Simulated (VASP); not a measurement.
## Ti7Al24 (a cell with a defect): single point with PBE

Ti7Al24 (a cell with a defect):

```
Ti Al
1.0
     7.68950    0.00000    0.00000
     0.00000    7.68950    0.00000
     0.00000    0.00000    8.62372
Ti Al
7 24
Direct
  0.00274 0.00292 0.99986
  0.00275 0.49722 0.99981
  0.24988 0.75007 0.49983
  0.49703 0.00294 0.99980
  0.74987 0.25007 0.49982
  0.49702 0.49721 0.99986
  0.74989 0.75007 0.49979
  0.00646 0.00665 0.49979
  0.24988 0.25007 0.99984
  0.98862 0.25011 0.25018
  0.24990 0.98878 0.74947
  0.98866 0.25004 0.74944
  0.24987 0.98878 0.25017
  0.00639 0.49356 0.49978
  0.24989 0.75007 0.99983
  0.99545 0.75008 0.24858
  0.24985 0.51135 0.74947
  0.99546 0.75006 0.75106
  0.24989 0.51134 0.25017
  0.49337 0.00658 0.49978
  0.74989 0.25008 0.99983
  0.51113 0.25002 0.25020
  0.74987 0.99566 0.75106
  0.51113 0.25010 0.74944
  0.74989 0.99564 0.24858
  0.49332 0.49351 0.49980
  0.74988 0.75006 0.99984
  0.50432 0.75005 0.24859
  0.74991 0.50448 0.75106
  0.50431 0.75008 0.75105
  0.74986 0.50449 0.24858
```

| Quantity | Value |
| --- | --- |
| Program | VASP 6.6.1 |
| Task | single point |
| Functional | PBE |
| Potentials or basis | VASP PAW PBE potentials, release 64 (Ti_sv, Al) |
| Cutoff | 400 eV |
| k mesh | 1 × 1 × 1 |
| Occupations | methfessel-paxton, width 0.1 eV |
| Spin | no spin polarisation |
| Dipole correction | no |
| Further INCAR settings | LREAL = Auto; ALGO = Normal; EDIFF = 1e-06; NBANDS = 99 |

* Pressure: -0.9 GPa
* Largest force: 0.025 eV/Å

Forces on the atoms (eV/Å):
```
Ti  -0.009 -0.009 -0.002
Ti  -0.010  0.008  0.001
Ti   0.000  0.000 -0.001
Ti   0.009 -0.010  0.001
Ti   0.001  0.000  0.000
Ti   0.010  0.009 -0.001
Ti   0.000  0.000  0.001
Al   0.012  0.012  0.001
Al   0.001  0.000 -0.001
Al   0.023 -0.002  0.006
Al   0.000  0.024 -0.006
Al   0.021  0.001 -0.005
Al   0.001  0.024  0.006
Al   0.014 -0.013  0.001
Al   0.001  0.000 -0.001
Al   0.001  0.000  0.002
Al   0.002 -0.023 -0.006
Al   0.001  0.001 -0.002
Al   0.001 -0.024  0.006
Al  -0.014  0.013  0.001
Al  -0.002  0.000 -0.001
Al  -0.023  0.002  0.004
Al   0.000  0.002 -0.001
Al  -0.023  0.000 -0.004
Al   0.000  0.002  0.001
Al  -0.013 -0.012  0.001
Al  -0.002  0.000 -0.001
Al  -0.002  0.000  0.000
Al  -0.001 -0.001 -0.001
Al  -0.001 -0.001  0.000
Al   0.000 -0.001  0.001
```

Stress tensor (GPa, compression positive):
```
-1.89  0.00  0.00
 0.00 -1.89  0.00
 0.00  0.00  0.95
```

Levels at points of the mesh, in eV from the Fermi level:
| k point | band 76 | band 77 | band 78 | band 79 | band 80 | band 81 |
| --- | --- | --- | --- | --- | --- | --- |
| (0.00, 0.00, 0.00) | -0.86 | -0.09 | -0.03 | 0.03 | 0.14 | 0.35 |

Run time: 99 s on 1 thread of Intel(R) Xeon(R) Processor (Emerald Rapids), on a shared host, peak memory 0.34 GiB.

Caveat: the k points lie up to 0.82 Å⁻¹ apart, too coarse for converged energies, forces and pressures.
